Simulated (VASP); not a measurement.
# Si2Mo (Immm) in VASP: further runs

Si2Mo is run at these levels: PBE; tasks: single point.

All numbers are computed with VASP 6.6.1; they aren't measurements. Logs are shortened: lines on timing, memory, paths and dates and some standing lists are left out, and cuts for length are marked.

**1. The cell of the first run**

Symmetry: Immm, No. 71, orthorhombic system. The conventional cell has a = 3.024 Å, b = 3.410 Å, c = 7.873 Å, α = 90.00°, β = 90.00°, γ = 90.00°. Si (site symmetry mm2) has 9 Si at 2.60 to 3.41 Å and 5 Mo at 2.62 to 2.64 Å within 3.5 Å. Within 3.5 Å of Mo (site symmetry mmm) lie 10 Si at 2.62 to 2.64 Å and 4 Mo at 3.02 to 3.41 Å.

**2. Single point, PBE (strain -0.0600 x Voigt [1, -1, 0, 0, 0, 0])**

Input file INCAR:

```
SYSTEM = Si2Mo
PREC     = Accurate       ! precision mode
ENCUT    = 520            ! plane-wave cutoff, eV
EDIFF    = 1E-6           ! SCF threshold, eV
ISMEAR   = 0              ! smearing method
SIGMA    = 0.15           ! smearing width, eV
LREAL    = .FALSE.        ! projectors in reciprocal space
LASPH    = .TRUE.         ! aspherical terms in the spheres
NELM     = 100            ! most SCF steps
ALGO     = Fast           ! electronic algorithm
ISIF     = 2              ! what is computed and relaxed
LWAVE    = .FALSE.        ! write WAVECAR
LCHARG   = .TRUE.         ! write CHGCAR
GGA      = PE             ! functional
LELF     = .TRUE.         ! ELF
LVHAR    = .TRUE.       
NBANDS   = 18             ! bands
```

Input file KPOINTS:

```
regular mesh
0
G
  20 20 20
  0 0 0
```

Input file POSCAR:

```
Si2Mo
1.0
   -1.5119182606      1.7049291024      3.9365100056
    1.5119182606     -1.7049291024      3.9365100056
    1.5119182606      1.7049291024     -3.9365100056
Si Mo
2 1
Direct
    0.3350991396      0.3350991396      0.0000000000
    0.6649008604      0.6649008604      0.0000000000
    0.0000000000      0.0000000000      0.0000000000
```

Potentials or basis: VASP PAW PBE potentials, release 64 (Si, Mo_sv).

Started as:

```console
cat potpaw_PBE.64/Si/POTCAR potpaw_PBE.64/Mo_sv/POTCAR > POTCAR
mpirun -np 1 vasp_std > vasp.out
```

OUTCAR:

```text
SYSTEM = Si2Mo
   PREC = Accurate
   ENCUT = 520
   EDIFF = 1E-6
   ISMEAR = 0
   LREAL = .FALSE.
   LASPH = .TRUE.
   NELM = 100
   ISIF = 2
   GGA = PE

 ion  position               nearest neighbor table
   1  0.335  0.335  0.000-   2 2.60   3 2.62   3 2.62   3 2.62   3 2.62   3 2.64   2 2.64   2 2.64
                             2 2.64   2 2.64
   2  0.665  0.665  0.000-   1 2.60   3 2.62   3 2.62   3 2.62   3 2.62   3 2.64   1 2.64   1 2.64
                             1 2.64   1 2.64
   3  0.000  0.000  0.000-   2 2.62   2 2.62   2 2.62   1 2.62   2 2.62   1 2.62   1 2.62   1 2.62
                             1 2.64   2 2.64

  LATTYP: Found a body centered orthorhombic cell.
 ALAT       =     3.0238365212
 B/A-ratio  =     1.1276595745
 C/A-ratio  =     2.6036526631

  Lattice vectors:

 A1 = (  -1.5119182606,   1.7049291024,   3.9365100056)
 A2 = (   1.5119182606,  -1.7049291024,   3.9365100056)
 A3 = (   1.5119182606,   1.7049291024,  -3.9365100056)

Analysis of symmetry for initial positions (statically):
=====================================================================
 Subroutine PRICEL returns:
 Original cell was already a primitive cell.

 Routine SETGRP: Setting up the symmetry group for a
 body centered orthorhombic supercell.

 Subroutine GETGRP returns: Found  8 space group operations
 (whereof  8 operations were pure point group operations)
 out of a pool of  8 trial point group operations.

The static configuration has the point symmetry D_2h.

Analysis of symmetry for dynamics (positions and initial velocities):
=====================================================================
 Subroutine PRICEL returns:
 Original cell was already a primitive cell.

 Routine SETGRP: Setting up the symmetry group for a
 body centered orthorhombic supercell.

 Subroutine GETGRP returns: Found  8 space group operations
 (whereof  8 operations were pure point group operations)
 out of a pool of  8 trial point group operations.

The dynamic configuration has the point symmetry D_2h.

 Subroutine INISYM returns: Found  8 space group operations
 (whereof  8 operations are pure point group operations),
 and found     1 'primitive' translations

----------------------------------------------------------------------------------------

                                     Primitive cell

  volume of cell :      40.5888

  direct lattice vectors                    reciprocal lattice vectors
[... 84 lines left out ...]
   LNONCOLLINEAR =      F non collinear calculations
   LSORBIT =      F    spin-orbit coupling
   LASPH  =      T    aspherical Exc in radial PAW
   ENCUT  =  520.0 eV  38.22 Ry    6.18 a.u.   8.46  8.46  8.46*2*pi/ulx,y,z
   NELM   =    100;   NELMIN=  2; NELMDL= -5     # of ELM steps
   EDIFF  = 0.1E-05   stopping-criterion for ELM
   LREAL  =      F    real-space projection
   EDIFFG = 0.1E-04   stopping-criterion for IOM
   NSW    =      0    number of steps for IOM
   IBRION =     -1    ionic relax: 0-MD 1-quasi-New 2-CG
   NFREE  =      0    steps in history (QN), initial steepest desc. (CG)
   ISIF   =      2    stress and relaxation
   ISYM   =      2    0-nonsym 1-usesym 2-fastsym
   POTIM  = 0.5000    time-step for ionic-motion
   TEBEG  =    0.0;   TEEND  =   0.0 temperature during run
   PSTRESS=    0.0 pullay stress
   NELECT =      22.0000    total number of electrons
   NUPDOWN=      -1.0000    fix difference up-down
   EMIN   =  10.00;   EMAX   =-10.00  energy-range for DOS
   EFERMI =   0.00;   METHOD = LEGACY
   ISMEAR =     0;   SIGMA  =   0.15  broadening in eV -4-tet -1-fermi 0-gaus
   EFERMI_NEDOS =   21; number of points for ismear=-14 and -15
   IALGO  =     68    algorithm
   IMIX   =      4    mixing-type and parameters
     AMIX     =   0.40;   BMIX     =  1.00
     AMIX_MAG =   1.60;   BMIX_MAG =  1.00
  volume/ion in A,a.u.               =      13.53        91.30
  Fermi-wavevector in a.u.,A,eV,Ry     =   1.334792  2.522392 24.241103  1.781671
  Thomas-Fermi vector in A             =   2.463546
   LORBIT       =      0    0 simple, 1 ext, 2 COOP (PROOUT), +10 PAW based schemes
   GGA     = PE    functional components
   LHFCALC =     F    Hartree Fock is set to
   AEXX    =    0.0000 exact exchange contribution
   IVDW    =     0    specifies the selected vdW correction
   LEPSILON=     F    determine dielectric tensor
   LRPA    =     F    only Hartree local field effects (RPA)
 non-spin polarized calculation
 RMM-DIIS sequential band-by-band and
 Gauss-broadening in eV      SIGMA  =   0.15
  energy-cutoff  :      520.00
  volume of cell :       40.59
 maximum number of plane-waves:      1125
 NGX is ok and might be reduce to    36

 number of electron      21.9999999 magnetization

 Free energy of the ion-electron system (eV)
  ---------------------------------------------------
  ext. energy  EPLUGINS =         0.00000000
  ---------------------------------------------------
  free energy    TOTEN  =       -23.00954192 eV

  energy without entropy =      -23.00243211  energy(sigma->0) =      -23.00598702

 E-fermi :  12.2975     XC(G=0): -12.3870

 val. band max:       12.2951070695   @ k =   0.4000  -0.1500   0.1500
 cond. band min:      12.2989865831   @ k =   0.5000  -0.4500   0.4000
 fundamental gap:      0.0038795136
 Fermi energy:        12.2975410141

 k-point     1 :       0.0000    0.0000    0.0000
  band No.  band energies     occupation
      1     -48.5747      2.00000
      2     -22.7973      2.00000
      3     -22.7190      2.00000
      4     -22.4661      2.00000
      5      -1.2377      2.00000
      6       5.7840      2.00000
[... 481 lines left out ...]
      5       1.0998      2.00000
      6       3.4863      2.00000
[... 10 lines left out ...]
     17      19.7340      0.00000
     18      21.5321      0.00000

 [... further k-points ...]
[... 5 lines left out ...]
  --------------------------------------------------------------------------------------
  -------------------------------------------------------------------------------------
  Total        4.5637976     -3.6060810      0.2032249     -0.0000000      0.0000000      0.0000000
  in kB      180.1486345   -142.3442969      8.0219797     -0.0000000      0.0000000      0.0000000
  external PRESSURE =      15.2754391 kB  Pullay stress =       0.0000000 kB

 VOLUME and BASIS-vectors are now :
 -----------------------------------------------------------------------------
  energy-cutoff  :      520.00
  volume of cell :       40.59
      direct lattice vectors                 reciprocal lattice vectors
    -1.511918261  1.704929102  3.936510006     0.000000000  0.293267327  0.127016062
     1.511918261 -1.704929102  3.936510006     0.330705709  0.000000000  0.127016062
     1.511918261  1.704929102 -3.936510006     0.330705709  0.293267327  0.000000000

 POSITION                                       TOTAL-FORCE (eV/Angst)
 -----------------------------------------------------------------------------------
      0.00000      0.00000      2.63824         0.000000     -0.000000      0.009914
      0.00000      0.00000      5.23478        -0.000000      0.000000     -0.009914
      0.00000      0.00000      0.00000         0.000000      0.000000      0.000000
 -----------------------------------------------------------------------------------
    total drift:                               -0.000000     -0.000000      0.000000

  FREE ENERGIE OF THE ION-ELECTRON SYSTEM (eV)
  ---------------------------------------------------
  free  energy   TOTEN  =       -23.0095419219 eV

  energy  without entropy=      -23.0024321113  energy(sigma->0) =      -23.00598702
```

OSZICAR:

```text
N       E                     dE             d eps       ncg     rms          rms(c)
DAV:   1     0.120407898158E+03    0.12041E+03   -0.11271E+04 42000   0.116E+03
DAV:   2    -0.208215819625E+02   -0.14123E+03   -0.13842E+03 50174   0.297E+02
DAV:   3    -0.238972285211E+02   -0.30756E+01   -0.30428E+01 52358   0.390E+01
DAV:   4    -0.239147470237E+02   -0.17519E-01   -0.17501E-01 49638   0.320E+00
DAV:   5    -0.239148659781E+02   -0.11895E-03   -0.11895E-03 49570   0.278E-01    0.209E+01
RMM:   6    -0.231808468856E+02    0.73402E+00   -0.31099E+00 42897   0.111E+01    0.506E+00
RMM:   7    -0.230338842289E+02    0.14696E+00   -0.25394E-01 43514   0.349E+00    0.395E+00
RMM:   8    -0.230100014314E+02    0.23883E-01   -0.64987E-02 49415   0.173E+00    0.407E-01
RMM:   9    -0.230098415602E+02    0.15987E-03   -0.10973E-02 51028   0.622E-01    0.295E-01
RMM:  10    -0.230096042476E+02    0.23731E-03   -0.22422E-03 47869   0.358E-01    0.129E-01
RMM:  11    -0.230095571377E+02    0.47110E-04   -0.48341E-04 50947   0.158E-01    0.319E-02
RMM:  12    -0.230095410219E+02    0.16116E-04   -0.84795E-05 50233   0.722E-02    0.143E-02
RMM:  13    -0.230095421290E+02   -0.11071E-05   -0.19164E-05 52162   0.340E-02    0.951E-03
RMM:  14    -0.230095419219E+02    0.20715E-06   -0.43991E-06 43416   0.179E-02
   1 F= -.23009542E+02 E0= -.23005987E+02  d E =-.710981E-02
```

It took 32 min on 1 thread of Oxide Virtual Turin-like, shared host; peak memory 0.84 GiB.

What came out:

```yaml
Free_energy: -23.0095 eV
Pressure: 1.5 GPa
Largest_force: 0.010 eV/Å
Band_gap_on_the_k_mesh: zero (bands 11 and 12 overlap by 0.75 eV)
```

Forces in eV/Å, atoms in the order of the input:
```
Si   0.000  0.000  0.010
Si   0.000  0.000 -0.010
Mo   0.000  0.000  0.000
```

Caveat: the cell differs from its parent crystal (strain -0.0600 x Voigt [1, -1, 0, 0, 0, 0]); the stress differs along the axes, from -14 to 18 GPa.

**3. Single point, PBE (strain +0.0450 x Voigt [1, -1, 0, 0, 0, 0])**

Input file INCAR:

```
ALGO     = Fast           # electronic algorithm
EDIFF    = 1E-7           # SCF threshold, eV
ENCUT    = 520            # plane-wave cutoff, eV
GGA      = PE             # functional
ISIF     = 2              # what is computed and relaxed
ISMEAR   = 0              # smearing method
LASPH    = T              # aspherical terms in the spheres
LCHARG   = F              # write CHGCAR
LREAL    = F              # projectors in reciprocal space
LWAVE    = F              # write WAVECAR
NBANDS   = 18             # bands
NELM     = 100            # most SCF steps
PREC     = Accurate       # precision mode
SIGMA    = 0.15           # smearing width, eV
```

Input file KPOINTS:

```
k-points
0
Gamma
  20 20 20
```

Input file POSCAR:

```
Si2Mo
1.0
   -1.6808027472      1.5360446158      3.9365100056
    1.6808027472     -1.5360446158      3.9365100056
    1.6808027472      1.5360446158     -3.9365100056
Si Mo
2 1
Direct
    0.3350991396      0.3350991396      0.0000000000
    0.6649008604      0.6649008604      0.0000000000
    0.0000000000      0.0000000000      0.0000000000
```

Potentials or basis: VASP PAW PBE potentials, release 64 (Si, Mo_sv).

Started as:

```console
cat potpaw_PBE.64/Si/POTCAR potpaw_PBE.64/Mo_sv/POTCAR > POTCAR
mpirun -np 1 vasp_std > vasp.out
```

Run time: 20 min. Hardware: 1 thread of Oxide Virtual Turin-like, shared host; peak memory 0.84 GiB.

Results (log left out):

```
Free energy            : -23.1191 eV
Pressure               : 0.9 GPa
Largest force          : 0.004 eV/Å
Band gap on the k mesh : zero (bands 11 and 12 overlap by 0.69 eV)
```

Forces in eV/Å, atoms in the order of the input:
```
Si   0.000  0.000  0.004
Si   0.000  0.000 -0.004
Mo   0.000  0.000  0.000
```

Stress tensor (GPa, compression positive):
```
-11.25   0.00   0.00
  0.00  13.51   0.00
  0.00   0.00   0.52
```

Levels at points of the mesh, in eV from the Fermi level:
```tsv
k point	band 9	band 10	band 11	band 12	band 13	band 14
(0.00, 0.00, 0.00)	-3.10	-1.80	0.36	2.12	2.60	3.94
(0.50, 0.00, 0.00)	-3.21	-2.52	-0.94	2.28	2.77	3.82
(0.00, 0.50, 0.00)	-2.70	-1.95	-0.12	1.37	3.77	3.86
(0.50, 0.50, 0.00)	-4.45	-3.08	-1.28	1.81	2.91	3.04
(0.50, 0.50, 0.50)	-1.56	-1.16	-0.09	0.49	0.54	4.41
```

Caveat: the cell differs from its parent crystal (strain +0.0450 x Voigt [1, -1, 0, 0, 0, 0]); the stress differs along the axes, from -11 to 14 GPa.
